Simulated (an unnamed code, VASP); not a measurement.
**Two plane-wave programs on Sb**

```
CELL_PARAMETERS angstrom
2.08608 1.20440 3.85632
-2.08608 1.20440 3.85632
0.00000 -2.40880 3.85632
ATOMIC_POSITIONS crystal
Sb 0.23364 0.23364 0.23364
Sb 0.76636 0.76636 0.76636
```

Change from the starting cell: strain -0.030 along x and y, +0.030 along z, atoms carried along.

Alike in both runs: task single point; functional PBE; k mesh 12 × 12 × 12; occupations gaussian, width 0.15 eV; no spin polarisation.

|  | VASP | unnamed code |
| --- | --- | --- |
| version | VASP 6.6.1 | unnamed code |
| potentials or method | VASP PAW PBE potentials, release 64 (Sb) | scalar-relativistic, plane waves, PAW |
| plane-wave cutoff (eV) | 520 | 420 |
| valence electrons in the cell | 10 | 30 |

|  | VASP | unnamed code | unnamed code less VASP |
| --- | --- | --- | --- |
| gap on the k mesh at the Fermi level (eV) | none | none | - |
| pressure (GPa) | 5.7 | 5.6 | -0.13 |
| traceless stress, the component that is largest in VASP (GPa) | -1.66 | -1.63 | +0.028 |
| rms of the force components (eV/Å) | 0.256 | 0.221 | -0.0351 |

Atom by atom the forces differ by 0.035 eV/Å (rms over components). A gap of «none» marks a metal or a gap that the smearing closes. The functional is the same, so the differences come from potentials, cutoffs and numerics. VASP's potentials hold 10 valence electrons a cell and the unnamed code's 30, so a difference there can come from the potentials and not from the codes.

Spin-orbit coupling is off throughout.

Cost of the runs:

- unnamed code: 9.6 s of wall time on 1 thread of an Arm Neoverse V2, started by `dft run input.yaml --threads 1 --pin off --max-ram 2560MiB --backend cpu --events-out ev --progress --plain --runs-dir out`.

Each time is that of a single run on a host shared with other jobs, which can slow it. A run may also have computed things that aren't shown. The unnamed code was a development build. These times show the scale of the cost.
